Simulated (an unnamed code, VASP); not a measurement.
CoPtO2: VASP beside the unnamed code

INCAR

```
SYSTEM = CoPtO2
PREC = Accurate
ENCUT = 520
EDIFF = 1E-7
ISMEAR = 0
SIGMA = 0.15
LREAL = .False.
LASPH = .True.
NELM = 60
ALGO = Normal
ISIF = 2
LWAVE = .False.
LCHARG = .False.
GGA = PE
NBANDS = 24
```

File KPOINTS:

```
Automatic mesh
0
Gamma
  18 18 18
  0 0 0
```

POSCAR

```
CoPtO2
1.0
    1.4059840539      0.8117452720      6.1399172004
   -1.4059840539      0.8117452720      6.1399172004
    0.0000000000     -1.6234905440      6.1399172004
Co Pt O
1 1 2
Direct
    0.5000000000      0.5000000000      0.5000000000
    0.0000000000      0.0000000000      0.0000000000
    0.8876528272      0.8876528272      0.8876528272
    0.1123471728      0.1123471728      0.1123471728
```

Input for the unnamed code:

```yaml
crystal:
  lattice:
    - [1.4059840539, 0.811745272, 6.1399172004]
    - [-1.4059840539, 0.811745272, 6.1399172004]
    - [0.0, -1.623490544, 6.1399172004]
  atoms:
    - { symbol: Co, position: [0.5, 0.5, 0.5] }
    - { symbol: Pt, position: [0.0, 0.0, 0.0] }
    - { symbol: O, position: [0.8876528272, 0.8876528272, 0.8876528272] }
    - { symbol: O, position: [0.1123471728, 0.1123471728, 0.1123471728] }
basis:
  ecutwfc: 420
kpoints:
  mp_grid: { grid: [18, 18, 18] }
hamiltonian:
  xc: pbe
scf:
  occupations: { method: gaussian, width: 0.15 }
output:
  forces: true
  stress: true
  eigenvalues: true
```

Change from the starting cell: strain -0.015 along x and y, +0.030 along z, atoms carried along.

Alike in both runs: task single point; functional PBE; k mesh 18 × 18 × 18; occupations gaussian, width 0.15 eV; no spin polarisation.

|  | VASP | unnamed code |
| --- | --- | --- |
| version | VASP 6.6.1 | unnamed code |
| potentials or method | VASP PAW PBE potentials, release 64 (Co, Pt, O) | scalar-relativistic, plane waves, PAW |
| plane-wave cutoff (eV) | 520 | 420 |
| valence electrons in the cell | 31 | 47 |

```csv
,VASP,unnamed code,unnamed code less VASP
gap on the k mesh at the Fermi level (eV),none,none,-
pressure (GPa),-1.3,-1.3,+0.01
"traceless stress, the component that is largest in VASP (GPa)",-10.84,-11.09,-0.254
rms of the force components (eV/Å),0.163,0.148,-0.0142
```

Atom by atom the forces differ by 0.014 eV/Å (rms over components). A gap of «none» marks a metal or a gap that the smearing closes. The functional is the same, so the differences come from potentials, cutoffs and numerics. VASP's potentials hold 31 valence electrons a cell and the unnamed code's 47, so a difference there can come from the potentials and not from the codes.

Neither program's run includes spin-orbit coupling.

Time and hardware:

|  | VASP | unnamed code |
| --- | --- | --- |
| wall time | not given | 39 s |
| run on | 1 core | 2 threads |
| processor | AMD EPYC 9R45 (Zen 5) | Intel Xeon at 2.5 GHz (Skylake/Cascade Lake) |
| launch command | `mpirun -np 1 vasp_std > vasp.out` | `dft run input.yaml --threads 2 --pin off --max-ram 5120MiB --backend cpu --events-out ev --progress --plain --runs-dir out` |

Each time is that of a single run on a shared host, so it is rough. A run may also have computed things that aren't shown. The unnamed code was a development build.
